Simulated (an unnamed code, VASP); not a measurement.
One calculation of CuO, two programs

INCAR

```
SYSTEM = CuO
PREC = Accurate
ENCUT = 820
EDIFF = 1E-6
ISMEAR = 0
SIGMA = 0.2
LREAL = .False.
LASPH = .True.
NELM = 120
ALGO = Normal
ISIF = 2
LWAVE = .False.
LCHARG = .False.
GGA = PS
NBANDS = 33
GGA_COMPAT = .False.
```

The input KPOINTS:

```
Automatic mesh
0
Gamma
  7 7 4
  0 0 0
```

The input POSCAR:

```
CuO
1.0
    2.8795009639      0.0000000000      0.0000000000
    0.0390727580      2.8792794796      0.0000000000
    0.0174953863      0.0172449008      5.1763391994
Cu O
2 2
Direct
    0.5000000000      0.0000000000      0.5000000000
    0.0000000000      0.5000000000      0.0000000000
    0.0015760300      0.9983282200      0.2501129000
    0.9984239700      0.0016717800      0.7498871000
```

Input for the unnamed code:

```yaml
crystal:
  lattice:
    - [2.8795009639, 0.0, 0.0]
    - [0.039072758, 2.8792794796, 0.0]
    - [0.0174953863, 0.0172449008, 5.1763391994]
  atoms:
    - { symbol: Cu, position: [0.5, 0.0, 0.5] }
    - { symbol: Cu, position: [0.0, 0.5, 0.0] }
    - { symbol: O, position: [0.00157603, 0.99832822, 0.2501129] }
    - { symbol: O, position: [0.99842397, 0.00167178, 0.7498871] }
basis:
  ecutwfc: 420
kpoints:
  mp_grid: { grid: [7, 7, 4] }
hamiltonian:
  xc: pbesol
scf:
  occupations: { method: gaussian, width: 0.2 }
output:
  forces: true
  stress: true
  eigenvalues: true
```

Alike in both runs: task single point; functional PBEsol; k mesh 7 × 7 × 4; occupations gaussian, width 0.2 eV; no spin polarisation.

|  | VASP | unnamed code |
| --- | --- | --- |
| version | VASP 6.6.1 | unnamed code |
| potentials or method | VASP PAW PBE potentials, release 64 (Cu_sv_GW, O) | scalar-relativistic, plane waves, PAW |
| plane-wave cutoff (eV) | 820 | 420 |
| valence electrons in the cell | 50 | 50 |

```tsv
	VASP	unnamed code	unnamed code less VASP
gap on the k mesh at the Fermi level (eV)	none	none	-
pressure (GPa)	-2.4	-2.0	+0.42
traceless stress, the component that is largest in VASP (GPa)	-2.48	-2.53	-0.049
rms of the force components (eV/Å)	0.006	0.005	-0.0001
```

VASP's potentials were made for PBE, not for PBEsol. Atom by atom the forces differ by 0.000 eV/Å (rms over components). A gap of «none» marks a metal or a gap that the smearing closes.

Run times:

- unnamed code: 5.7 s of wall time on 1 thread of an Intel Xeon Platinum 8259CL (Skylake/Cascade Lake), started by `dft run input.yaml --threads 1 --pin off --max-ram 2560MiB --backend cpu --events-out ev --progress --plain --runs-dir out`.

Each time is that of a single run on a shared host, so it is rough. A time includes anything else that the run computed. The unnamed code was a development build.
